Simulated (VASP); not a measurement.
# CaB6 (Pm-3m) in VASP: single point with RPBE

Aim: the single point of CaB6 with RPBE.

All numbers are computed with VASP 6.6.1; they aren't measurements. Logs are shortened: lines on timing, memory, paths and dates and some standing lists are left out, and cuts for length are marked.

**1. The cell of the first run**

Symmetry: Pm-3m, No. 221, cubic system. Conventional cell: a = 4.148 Å, b = 4.148 Å, c = 4.148 Å, α = 90.00°, β = 90.00°, γ = 90.00°. Within 4.2 Å of Ca (site symmetry m-3m) lie 24 B at 3.05 Å and 6 Ca at 4.15 Å. B (site symmetry 4mm) has 5 B at 1.67 to 1.75 Å within 2.2 Å.

**2. Single point, RPBE**

The input, INCAR:

```
PREC = Accurate
ENCUT = 500
EDIFF = 1E-6
ISMEAR = 0
SIGMA = 0.01
LREAL = False
LASPH = True
NELM = 120
ALGO = Normal
ISIF = 2
LWAVE = False
LCHARG = False
GGA = RP
NBANDS = 23
GGA_COMPAT = False
```

The input, KPOINTS:

```
Automatic mesh
0
Gamma
  8 8 8
```

The input, POSCAR:

```
CaB6
1.0
    4.1477323187      0.0000000000      0.0000000000
    0.0000000000      4.1477323187      0.0000000000
    0.0000000000      0.0000000000      4.1477323187
Ca B
1 6
Direct
    0.5000000000      0.5000000000      0.5000000000
    0.0000000000      0.0000000000      0.2982058814
    0.0000000000      0.0000000000      0.7017941186
    0.2982058814      0.0000000000      0.0000000000
    0.7017941186      0.0000000000      0.0000000000
    0.0000000000      0.2982058814      0.0000000000
    0.0000000000      0.7017941186      0.0000000000
```

Potentials or basis: VASP PAW PBE potentials, release 64 (Ca_sv, B).

Command:

```console
$ cat potpaw_PBE.64/Ca_sv/POTCAR potpaw_PBE.64/B/POTCAR > POTCAR
$ mpirun -np 1 vasp_std > vasp.out
```

OUTCAR:

```text
PREC = Accurate
   ENCUT = 500
   EDIFF = 1E-6
   ISMEAR = 0
   LREAL = False
   LASPH = True
   NELM = 120
   ISIF = 2
   GGA = RP

 ion  position               nearest neighbor table
   1  0.500  0.500  0.500-
   2  0.000  0.000  0.298-   3 1.67   4 1.75   5 1.75   6 1.75   7 1.75
   3  0.000  0.000  0.702-   2 1.67   4 1.75   5 1.75   6 1.75   7 1.75
   4  0.298  0.000  0.000-   5 1.67   3 1.75   2 1.75   6 1.75   7 1.75
   5  0.702  0.000  0.000-   4 1.67   3 1.75   2 1.75   6 1.75   7 1.75
   6  0.000  0.298  0.000-   7 1.67   3 1.75   4 1.75   5 1.75   2 1.75
   7  0.000  0.702  0.000-   6 1.67   3 1.75   4 1.75   5 1.75   2 1.75

  LATTYP: Found a simple cubic cell.
 ALAT       =     4.1477323187

  Lattice vectors:

 A1 = (   4.1477323187,   0.0000000000,   0.0000000000)
 A2 = (   0.0000000000,   4.1477323187,   0.0000000000)
 A3 = (   0.0000000000,   0.0000000000,   4.1477323187)

Analysis of symmetry for initial positions (statically):
=====================================================================
 Subroutine PRICEL returns:
 Original cell was already a primitive cell.

 Routine SETGRP: Setting up the symmetry group for a
 simple cubic supercell.

 Subroutine GETGRP returns: Found 48 space group operations
 (whereof 48 operations were pure point group operations)
 out of a pool of 48 trial point group operations.

The static configuration has the point symmetry O_h .

Analysis of symmetry for dynamics (positions and initial velocities):
=====================================================================
 Subroutine PRICEL returns:
 Original cell was already a primitive cell.

 Routine SETGRP: Setting up the symmetry group for a
 simple cubic supercell.

 Subroutine GETGRP returns: Found 48 space group operations
 (whereof 48 operations were pure point group operations)
 out of a pool of 48 trial point group operations.

The dynamic configuration has the point symmetry O_h .

 Subroutine INISYM returns: Found 48 space group operations
 (whereof 48 operations are pure point group operations),
 and found     1 'primitive' translations

----------------------------------------------------------------------------------------

                                     Primitive cell

  volume of cell :      71.3563

  direct lattice vectors                    reciprocal lattice vectors
     4.147732319  0.000000000  0.000000000     0.241095597  0.000000000  0.000000000
     0.000000000  4.147732319  0.000000000     0.000000000  0.241095597  0.000000000
     0.000000000  0.000000000  4.147732319     0.000000000  0.000000000  0.241095597

  length of vectors
     4.147732319  4.147732319  4.147732319     0.241095597  0.241095597  0.241095597

  position of ions in fractional coordinates (direct lattice)
     0.500000000  0.500000000  0.500000000
     0.000000000  0.000000000  0.298205881
     0.000000000  0.000000000  0.701794119
     0.298205881  0.000000000  0.000000000
     0.701794119  0.000000000  0.000000000
     0.000000000  0.298205881  0.000000000
     0.000000000  0.701794119  0.000000000

  ion indices of the primitive-cell ions
   primitive index   ion index
                 1           1
                 2           2
                 3           3
                 4           4
                 5           5
                 6           6
                 7           7

----------------------------------------------------------------------------------------

 KPOINTS: Automatic mesh

Automatic generation of k-mesh.
 Grid dimensions read from file:
 generate k-points for:    8    8    8

 Generating k-lattice:

  Cartesian coordinates                     Fractional coordinates (reciprocal lattice)
     0.030136950  0.000000000  0.000000000     0.125000000  0.000000000  0.000000000
     0.000000000  0.030136950  0.000000000     0.000000000  0.125000000  0.000000000
     0.000000000  0.000000000  0.030136950     0.000000000  0.000000000  0.125000000

  Length of vectors
     0.030136950  0.030136950  0.030136950

  Shift w.r.t. Gamma in fractional coordinates (k-lattice)
     0.000000000  0.000000000  0.000000000

 Subroutine IBZKPT returns following result:
 ===========================================

 Found     35 irreducible k-points:

 Following reciprocal coordinates:
            Coordinates               Weight
  0.000000  0.000000  0.000000      1.000000
  0.125000  0.000000  0.000000      6.000000
  0.250000  0.000000  0.000000      6.000000
  0.375000  0.000000  0.000000      6.000000
  0.500000  0.000000  0.000000      3.000000
  0.125000  0.125000  0.000000     12.000000
[... 16 lines left out ...]
  0.375000  0.375000  0.125000     24.000000
  0.500000  0.375000  0.125000     24.000000
 [... further k-points ...]
   k-points           NKPTS =     35   k-points in BZ     NKDIM =     35   number of bands    NBANDS=     23
   number of dos      NEDOS =    301   number of ions     NIONS =      7
   total plane-waves  NPLWV =  27000
   dimension x,y,z NGX =    30 NGY =   30 NGZ =   30
   dimension x,y,z NGXF=    60 NGYF=   60 NGZF=   60
   ions per type =               1   6
   NGX,Y,Z   is equivalent  to a cutoff of  12.02, 12.02, 12.02 a.u.
   NGXF,Y,Z  is equivalent  to a cutoff of  24.05, 24.05, 24.05 a.u.
 SYSTEM =  unknown system
   PREC   = accura    normal or accurate (medium, high low for compatibility)
   ISTART =      0    job   : 0-new  1-cont  2-samecut
   ICHARG =      2    charge: 1-file 2-atom 10-const
   ISPIN  =      1    spin polarized calculation?
   LNONCOLLINEAR =      F non collinear calculations
   LSORBIT =      F    spin-orbit coupling
   LASPH  =      T    aspherical Exc in radial PAW
   ENCUT  =  500.0 eV  36.75 Ry    6.06 a.u.   7.56  7.56  7.56*2*pi/ulx,y,z
   NELM   =    120;   NELMIN=  2; NELMDL= -5     # of ELM steps
   EDIFF  = 0.1E-05   stopping-criterion for ELM
   LREAL  =      F    real-space projection
   EDIFFG = 0.1E-04   stopping-criterion for IOM
   NSW    =      0    number of steps for IOM
   IBRION =     -1    ionic relax: 0-MD 1-quasi-New 2-CG
   NFREE  =      0    steps in history (QN), initial steepest desc. (CG)
   ISIF   =      2    stress and relaxation
   ISYM   =      2    0-nonsym 1-usesym 2-fastsym
   POTIM  = 0.5000    time-step for ionic-motion
   TEBEG  =    0.0;   TEEND  =   0.0 temperature during run
   PSTRESS=    0.0 pullay stress
   NELECT =      28.0000    total number of electrons
   NUPDOWN=      -1.0000    fix difference up-down
   EMIN   =  10.00;   EMAX   =-10.00  energy-range for DOS
   EFERMI =   0.00;   METHOD = LEGACY
   ISMEAR =     0;   SIGMA  =   0.01  broadening in eV -4-tet -1-fermi 0-gaus
   EFERMI_NEDOS =   21; number of points for ismear=-14 and -15
   IALGO  =     38    algorithm
   IMIX   =      4    mixing-type and parameters
     AMIX     =   0.40;   BMIX     =  1.00
     AMIX_MAG =   1.60;   BMIX_MAG =  1.00
  volume/ion in A,a.u.               =      10.19        68.79
  Fermi-wavevector in a.u.,A,eV,Ry     =   1.198533  2.264900 19.544527  1.436482
  Thomas-Fermi vector in A             =   2.334420
   LORBIT       =      0    0 simple, 1 ext, 2 COOP (PROOUT), +10 PAW based schemes
   GGA     = RP    functional components
   LHFCALC =     F    Hartree Fock is set to
   AEXX    =    0.0000 exact exchange contribution
   IVDW    =     0    specifies the selected vdW correction
   LEPSILON=     F    determine dielectric tensor
   LRPA    =     F    only Hartree local field effects (RPA)
 non-spin polarized calculation
 Gauss-broadening in eV      SIGMA  =   0.01
  energy-cutoff  :      500.00
  volume of cell :       71.36
 maximum number of plane-waves:      1856
   NGX = 15   NGY = 15   NGZ = 15

 number of electron      28.0000002 magnetization

 Free energy of the ion-electron system (eV)
  ---------------------------------------------------
  ext. energy  EPLUGINS =         0.00000000
  ---------------------------------------------------
  free energy    TOTEN  =       -42.97165744 eV

  energy without entropy =      -42.97165744  energy(sigma->0) =      -42.97165744

 E-fermi :   4.8051     XC(G=0): -10.4421

 val. band max:        4.7722033652   @ k =   0.3750   0.0000   0.0000
 cond. band min:       4.8370080036   @ k =   0.5000   0.0000   0.0000
 fundamental gap:      0.0648046384
 Fermi energy:         4.8051187268

 k-point     1 :       0.0000    0.0000    0.0000
  band No.  band energies     occupation
      1     -36.5494      2.00000
      2     -17.4699      2.00000
      3     -17.4699      2.00000
      4     -17.4699      2.00000
      5      -9.7239      2.00000
      6      -2.0905      2.00000
[... 15 lines left out ...]
     22       9.5367      0.00000
     23      10.7855      0.00000

 k-point     2 :       0.1250    0.0000    0.0000
  band No.  band energies     occupation
      1     -36.5491      2.00000
      2     -17.4782      2.00000
      3     -17.4690      2.00000
      4     -17.4690      2.00000
      5      -9.6728      2.00000
      6      -2.9000      2.00000
[... 15 lines left out ...]
     22       9.4009      0.00000
     23      10.2503      0.00000

 k-point     3 :       0.2500    0.0000    0.0000
  band No.  band energies     occupation
      1     -36.5483      2.00000
      2     -17.4981      2.00000
      3     -17.4667      2.00000
      4     -17.4667      2.00000
      5      -9.5410      2.00000
      6      -3.8270      2.00000
[... 15 lines left out ...]
     22       9.8224      0.00000
     23      10.2290      0.00000
[... 495 lines left out ...]
 k-point    23 :       0.3750    0.3750    0.1250
  band No.  band energies     occupation
      1     -36.5453      2.00000
      2     -17.5077      2.00000
      3     -17.5063      2.00000
      4     -17.4663      2.00000
      5      -9.1423      2.00000
      6      -3.9753      2.00000
[... 15 lines left out ...]
     22      11.8491      0.00000
     23      12.2430      0.00000

 k-point    24 :       0.5000    0.3750    0.1250
  band No.  band energies     occupation
      1     -36.5450      2.00000
      2     -17.5144      2.00000
      3     -17.5054      2.00000
      4     -17.4654      2.00000
      5      -9.1001      2.00000
      6      -4.1212      2.00000
[... 15 lines left out ...]
     22      11.7547      0.00000
     23      12.6227      0.00000

 [... further k-points ...]

------------------------ aborting loop because EDIFF is reached ----------------------------------------

  FORCE on cell =-STRESS in cart. coord.  units (eV):
  Direction    XX          YY          ZZ          XY          YZ          ZX
  --------------------------------------------------------------------------------------
  -------------------------------------------------------------------------------------
  Total        1.5308808      1.5308808      1.5308808      0.0000000      0.0000000      0.0000000
  in kB       34.3731865     34.3731865     34.3731865      0.0000000      0.0000000      0.0000000
  external PRESSURE =      34.3731865 kB  Pullay stress =       0.0000000 kB

 VOLUME and BASIS-vectors are now :
 -----------------------------------------------------------------------------
  energy-cutoff  :      500.00
  volume of cell :       71.36
      direct lattice vectors                 reciprocal lattice vectors
     4.147732319  0.000000000  0.000000000     0.241095597  0.000000000  0.000000000
     0.000000000  4.147732319  0.000000000     0.000000000  0.241095597  0.000000000
     0.000000000  0.000000000  4.147732319     0.000000000  0.000000000  0.241095597

 POSITION                                       TOTAL-FORCE (eV/Angst)
 -----------------------------------------------------------------------------------
      2.07387      2.07387      2.07387         0.000000      0.000000      0.000000
      0.00000      0.00000      1.23688         0.000000      0.000000      0.103011
      0.00000      0.00000      2.91085        -0.000000      0.000000     -0.103011
      1.23688      0.00000      0.00000         0.103011      0.000000      0.000000
      2.91085      0.00000      0.00000        -0.103011      0.000000      0.000000
      0.00000      1.23688      0.00000         0.000000      0.103011      0.000000
      0.00000      2.91085      0.00000        -0.000000     -0.103011      0.000000
 -----------------------------------------------------------------------------------
    total drift:                                0.000000      0.000000      0.000000

  FREE ENERGIE OF THE ION-ELECTRON SYSTEM (eV)
  ---------------------------------------------------
  free  energy   TOTEN  =       -42.9716574386 eV

  energy  without entropy=      -42.9716574361  energy(sigma->0) =      -42.97165744
```

Run time: 26 s. Hardware: 1 thread of Intel Xeon 8481C, shared host; peak memory 0.2 GiB.

Results:

| Quantity | Value |
| --- | --- |
| Free energy | -42.9717 eV |
| Pressure | 3.4 GPa |
| Largest force | 0.103 eV/Å |
| Band gap on the k mesh | 0.06 eV (least direct gap 0.09 eV) |

Forces in eV/Å, atoms in the order of the input:
```
Ca   0.000  0.000  0.000
B    0.000  0.000  0.103
B    0.000  0.000 -0.103
B    0.103  0.000  0.000
B   -0.103  0.000  0.000
B    0.000  0.103  0.000
B    0.000 -0.103  0.000
```

Caveat: the cell stands under pressure; the PAW data sets were made with another functional, which shifts forces and pressure a little. A k mesh can miss the band edges.
